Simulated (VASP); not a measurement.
# B6Ir (Im-3m) in VASP: a series of runs

The runs below take B6Ir through single point, with PBE.

Everything below comes from runs of VASP 6.6.1. Logs are shortened: lines on timing, memory, paths and dates and some standing lists are left out, and cuts for length are marked.

## (1) The cell of the first run

It takes space group Im-3m (No. 229, cubic). The conventional cell has a = 5.632 Å, b = 5.632 Å, c = 5.632 Å, α = 90.00°, β = 90.00°, γ = 90.00°. B (site symmetry 4mm) has 1 B at 1.61 Å and 1 Ir at 2.01 Å within 2.1 Å. Within 2.7 Å of Ir (site symmetry m-3m) lie 6 B at 2.01 Å.

The cell was generated, and may not be a known phase.

## (2) Single point, PBE

The input, INCAR:

```
SYSTEM = B6Ir
  PREC = Accurate
  ENCUT = 500
  EDIFF = 1E-6
  ISMEAR = 0
  SIGMA = 0.1
  LREAL = .False.
  LASPH = .True.
  NELM = 120
  ALGO = Normal
  ISIF = 2
  LWAVE = .False.
  LCHARG = .False.
  GGA = PE
  NBANDS = 22
  GGA_COMPAT = .False.
```

The input, KPOINTS:

```
regular mesh
0
Gamma
  4 4 4
  0 0 0
```

The input, POSCAR:

```
B6Ir
1.0
   -2.8161896397      2.8161896397      2.8161896397
    2.8161896397     -2.8161896397      2.8161896397
    2.8161896397      2.8161896397     -2.8161896397
B Ir
6 1
Direct
    0.0000000000      0.3574962165      0.3574962165
    0.0000000000      0.6425037835      0.6425037835
    0.3574962165      0.0000000000      0.3574962165
    0.6425037835      0.0000000000      0.6425037835
    0.3574962165      0.3574962165      0.0000000000
    0.6425037835      0.6425037835      0.0000000000
    0.0000000000      0.0000000000      0.0000000000
```

Potentials or basis: VASP PAW PBE potentials, release 64 (B, Ir).

Launch:

```console
> cat potpaw_PBE.64/B/POTCAR potpaw_PBE.64/Ir/POTCAR > POTCAR
> mpirun -np 1 vasp_std > vasp.out
```

OUTCAR:

```text
SYSTEM = B6Ir
   PREC = Accurate
   ENCUT = 500
   EDIFF = 1E-6
   ISMEAR = 0
   LREAL = .False.
   LASPH = .True.
   NELM = 120
   ISIF = 2
   GGA = PE

 ion  position               nearest neighbor table
   1  0.000  0.357  0.357-   2 1.61   7 2.01
   2  0.000  0.643  0.643-   1 1.61   7 2.01
   3  0.357  0.000  0.357-   4 1.61   7 2.01
   4  0.643  0.000  0.643-   3 1.61   7 2.01
   5  0.357  0.357  0.000-   6 1.61   7 2.01
   6  0.643  0.643  0.000-   5 1.61   7 2.01
   7  0.000  0.000  0.000-   1 2.01   2 2.01   3 2.01   4 2.01   5 2.01   6 2.01

  LATTYP: Found a body centered cubic cell.
 ALAT       =     5.6323792794

  Lattice vectors:

 A1 = (  -2.8161896397,   2.8161896397,   2.8161896397)
 A2 = (   2.8161896397,  -2.8161896397,   2.8161896397)
 A3 = (   2.8161896397,   2.8161896397,  -2.8161896397)

Analysis of symmetry for initial positions (statically):
=====================================================================
 Subroutine PRICEL returns:
 Original cell was already a primitive cell.

 Routine SETGRP: Setting up the symmetry group for a
 body centered cubic supercell.

 Subroutine GETGRP returns: Found 48 space group operations
 (whereof 48 operations were pure point group operations)
 out of a pool of 48 trial point group operations.

The static configuration has the point symmetry O_h .

Analysis of symmetry for dynamics (positions and initial velocities):
=====================================================================
 Subroutine PRICEL returns:
 Original cell was already a primitive cell.

 Routine SETGRP: Setting up the symmetry group for a
 body centered cubic supercell.

 Subroutine GETGRP returns: Found 48 space group operations
 (whereof 48 operations were pure point group operations)
 out of a pool of 48 trial point group operations.

The dynamic configuration has the point symmetry O_h .

 Subroutine INISYM returns: Found 48 space group operations
 (whereof 48 operations are pure point group operations),
 and found     1 'primitive' translations

----------------------------------------------------------------------------------------

                                     Primitive cell

  volume of cell :      89.3399

  direct lattice vectors                    reciprocal lattice vectors
    -2.816189640  2.816189640  2.816189640     0.000000000  0.177544862  0.177544862
[... 82 lines left out ...]
   NSW    =      0    number of steps for IOM
   IBRION =     -1    ionic relax: 0-MD 1-quasi-New 2-CG
   NFREE  =      0    steps in history (QN), initial steepest desc. (CG)
   ISIF   =      2    stress and relaxation
   ISYM   =      2    0-nonsym 1-usesym 2-fastsym
   POTIM  = 0.5000    time-step for ionic-motion
   TEBEG  =    0.0;   TEEND  =   0.0 temperature during run
   PSTRESS=    0.0 pullay stress
   NELECT =      27.0000    total number of electrons
   NUPDOWN=      -1.0000    fix difference up-down
   EMIN   =  10.00;   EMAX   =-10.00  energy-range for DOS
   EFERMI =   0.00;   METHOD = LEGACY
   ISMEAR =     0;   SIGMA  =   0.10  broadening in eV -4-tet -1-fermi 0-gaus
   EFERMI_NEDOS =   21; number of points for ismear=-14 and -15
   IALGO  =     38    algorithm
   IMIX   =      4    mixing-type and parameters
     AMIX     =   0.40;   BMIX     =  1.00
     AMIX_MAG =   1.60;   BMIX_MAG =  1.00
  volume/ion in A,a.u.               =      12.76        86.13
  Fermi-wavevector in a.u.,A,eV,Ry     =   1.098620  2.076091 16.421770  1.206966
  Thomas-Fermi vector in A             =   2.235001
   LORBIT       =      0    0 simple, 1 ext, 2 COOP (PROOUT), +10 PAW based schemes
   GGA     = PE    functional components
   LHFCALC =     F    Hartree Fock is set to
   AEXX    =    0.0000 exact exchange contribution
   IVDW    =     0    specifies the selected vdW correction
   LEPSILON=     F    determine dielectric tensor
   LRPA    =     F    only Hartree local field effects (RPA)
 non-spin polarized calculation
 Gauss-broadening in eV      SIGMA  =   0.10
  energy-cutoff  :      500.00
  volume of cell :       89.34
 maximum number of plane-waves:      2316
   NGX = 17   NGY = 17   NGZ = 17

 number of electron      27.0000003 magnetization

 Free energy of the ion-electron system (eV)
  ---------------------------------------------------
  ext. energy  EPLUGINS =         0.00000000
  ---------------------------------------------------
  free energy    TOTEN  =       -40.69117947 eV

  energy without entropy =      -40.68068092  energy(sigma->0) =      -40.68593020

 E-fermi :   3.2541     XC(G=0): -10.1882

 val. band max:        3.0414074037   @ k =   0.5000   0.5000   0.2500
 cond. band min:       3.2785043684   @ k =   0.5000   0.5000   0.5000
 fundamental gap:      0.2370969646
 Fermi energy:         3.2540546730

 k-point     1 :       0.0000    0.0000    0.0000
  band No.  band energies     occupation
      1      -7.8677      2.00000
      2      -4.0380      2.00000
      3      -4.0380      2.00000
      4      -1.9366      2.00000
      5      -1.9366      2.00000
      6      -1.9149      2.00000
[... 189 lines left out ...]
     21       8.5556      0.00000
     22      10.0941      0.00000

------------------------ aborting loop because EDIFF is reached ----------------------------------------

  FORCE on cell =-STRESS in cart. coord.  units (eV):
  Direction    XX          YY          ZZ          XY          YZ          ZX
  --------------------------------------------------------------------------------------
  -------------------------------------------------------------------------------------
  Total       -0.0747270     -0.0747270     -0.0747270      0.0000000     -0.0000000      0.0000000
  in kB       -1.3401168     -1.3401168     -1.3401168      0.0000000     -0.0000000      0.0000000
  external PRESSURE =      -1.3401168 kB  Pullay stress =       0.0000000 kB

 VOLUME and BASIS-vectors are now :
 -----------------------------------------------------------------------------
  energy-cutoff  :      500.00
  volume of cell :       89.34
      direct lattice vectors                 reciprocal lattice vectors
    -2.816189640  2.816189640  2.816189640     0.000000000  0.177544862  0.177544862
     2.816189640 -2.816189640  2.816189640     0.177544862  0.000000000  0.177544862
     2.816189640  2.816189640 -2.816189640     0.177544862  0.177544862  0.000000000

 POSITION                                       TOTAL-FORCE (eV/Angst)
 -----------------------------------------------------------------------------------
      2.01355      0.00000      0.00000         0.040813     -0.000000      0.000000
      3.61882      0.00000      0.00000        -0.040813     -0.000000      0.000000
      0.00000      2.01355      0.00000        -0.000000      0.040813      0.000000
      0.00000      3.61882      0.00000        -0.000000     -0.040813      0.000000
      0.00000      0.00000      2.01355         0.000000      0.000000      0.040813
      0.00000      0.00000      3.61882        -0.000000     -0.000000     -0.040813
      0.00000      0.00000      0.00000        -0.000000     -0.000000      0.000000
 -----------------------------------------------------------------------------------
    total drift:                               -0.000000     -0.000000      0.000000

  FREE ENERGIE OF THE ION-ELECTRON SYSTEM (eV)
  ---------------------------------------------------
  free  energy   TOTEN  =       -40.6911794733 eV

  energy  without entropy=      -40.6806809205  energy(sigma->0) =      -40.68593020
```

OSZICAR:

```text
N       E                     dE             d eps       ncg     rms          rms(c)
DAV:   1     0.106457770537E+03    0.10646E+03   -0.10862E+04   352   0.102E+03
DAV:   2    -0.340203942120E+02   -0.14048E+03   -0.12678E+03   388   0.219E+02
DAV:   3    -0.433378122761E+02   -0.93174E+01   -0.90803E+01   490   0.556E+01
DAV:   4    -0.435176050463E+02   -0.17979E+00   -0.17847E+00   432   0.813E+00
DAV:   5    -0.435227174009E+02   -0.51124E-02   -0.51090E-02   474   0.138E+00    0.255E+01
DAV:   6    -0.418150275324E+02    0.17077E+01   -0.18789E+01   544   0.334E+01    0.565E+00
DAV:   7    -0.408856459375E+02    0.92938E+00   -0.48355E+00   512   0.204E+01    0.532E+00
DAV:   8    -0.406968947773E+02    0.18875E+00   -0.40649E-01   420   0.428E+00    0.936E-01
DAV:   9    -0.406933695854E+02    0.35252E-02   -0.84287E-02   536   0.253E+00    0.867E-01
DAV:  10    -0.406911291001E+02    0.22405E-02   -0.12772E-02   522   0.104E+00    0.854E-02
DAV:  11    -0.406911891709E+02   -0.60071E-04   -0.46113E-04   434   0.183E-01    0.436E-02
DAV:  12    -0.406911794441E+02    0.97268E-05   -0.57632E-05   430   0.686E-02    0.469E-03
DAV:  13    -0.406911794733E+02   -0.29195E-07   -0.31486E-06   422   0.943E-03
   1 F= -.40691179E+02 E0= -.40685930E+02  d E =-.104986E-01
```

Run time: 16 s. Hardware: 1 thread of Intel Xeon 8481C, shared host; peak memory 0.2 GiB.

Results:

```yaml
Free_energy: -40.6912 eV
Pressure: -0.1 GPa
Largest_force: 0.041 eV/Å
Band_gap_on_the_k_mesh: zero (an odd number of electrons rules out a gap without spin polarisation)
```

Forces on the atoms (eV/Å):
```
B    0.041  0.000  0.000
B   -0.041  0.000  0.000
B    0.000  0.041  0.000
B    0.000 -0.041  0.000
B    0.000  0.000  0.041
B    0.000  0.000 -0.041
Ir   0.000  0.000  0.000
```

Caveat: the k points lie up to 0.39 Å⁻¹ apart, too coarse for converged energies and pressures of a metal; spin-orbit coupling is left out, which moves the levels of the heavy elements; an odd number of electrons without spin polarisation forces a metal; a magnetic or distorted state may lie lower.

## (3) Single point, PBE, collinear spin

The input, INCAR:

```
SYSTEM = B6Ir
PREC = Accurate
ENCUT = 500
EDIFF = 1E-6
ISMEAR = 0
SIGMA = 0.1
LREAL = .FALSE.
LASPH = .TRUE.
NELM = 200
ALGO = Normal
ISIF = 2
LWAVE = .FALSE.
LCHARG = .TRUE.
ISPIN = 2
MAGMOM = 0 0 0 0 0 0 1
LORBIT = 11
LMAXMIX = 4
GGA = PE
LELF = .TRUE.
LVHAR = .TRUE.
NBANDS = 26
GGA_COMPAT = .FALSE.
```

The input, KPOINTS:

```
Automatic mesh
0
G
  4 4 4
  0 0 0
```

POSCAR is that of step 2.

Potentials or basis: VASP PAW PBE potentials, release 64 (B, Ir).

Launch:

```console
> cat potpaw_PBE.64/B/POTCAR potpaw_PBE.64/Ir/POTCAR > POTCAR
> mpirun -np 1 vasp_std > vasp.out
```

It took 42 s on 1 thread of Intel Xeon 8481C, shared host; peak memory 0.25 GiB.

Results (log left out):

```yaml
Free_energy: -40.6912 eV
Pressure: -0.1 GPa
Largest_force: 0.041 eV/Å
Net_moment: 0.00 μB per cell
Valence_electrons_inside_the_program's_atomic_spheres: B 1.72; Ir 9.39
```

Forces on the atoms (eV/Å):
```
B    0.041  0.000  0.000
B   -0.041  0.000  0.000
B    0.000  0.041  0.000
B    0.000 -0.041  0.000
B    0.000  0.000  0.041
B    0.000  0.000 -0.041
Ir   0.000  0.000  0.000
```

Levels at points of the mesh, in eV from the Fermi level:
Spin up:
```csv
k point,band 9,band 10,band 11,band 12,band 13,band 14,band 15,band 16,band 17,band 18
"(0.00, 0.00, 0.00)",-4.22,-2.95,-2.95,-2.95,-2.19,-2.19,-2.19,2.77,2.77,2.77
"(0.50, 0.00, 0.00)",-3.68,-3.65,-2.17,-1.33,-0.45,0.26,0.79,1.52,1.52,3.83
"(0.50, 0.50, 0.50)",-4.36,-3.75,-3.75,-3.75,0.02,0.02,0.02,3.28,3.28,3.28
```
Spin down:
| k point | band 9 | band 10 | band 11 | band 12 | band 13 | band 14 | band 15 | band 16 | band 17 | band 18 |
| --- | --- | --- | --- | --- | --- | --- | --- | --- | --- | --- |
| (0.00, 0.00, 0.00) | -4.22 | -2.95 | -2.95 | -2.95 | -2.19 | -2.19 | -2.19 | 2.77 | 2.77 | 2.77 |
| (0.50, 0.00, 0.00) | -3.68 | -3.65 | -2.17 | -1.33 | -0.45 | 0.26 | 0.79 | 1.52 | 1.52 | 3.83 |
| (0.50, 0.50, 0.50) | -4.36 | -3.75 | -3.75 | -3.75 | 0.02 | 0.02 | 0.02 | 3.28 | 3.28 | 3.28 |

Caveat: the k points lie up to 0.39 Å⁻¹ apart; spin-orbit coupling is left out, which moves the levels of the heavy elements.

The gap in the log of VASP goes by the Fermi energy; the results here count the filled bands.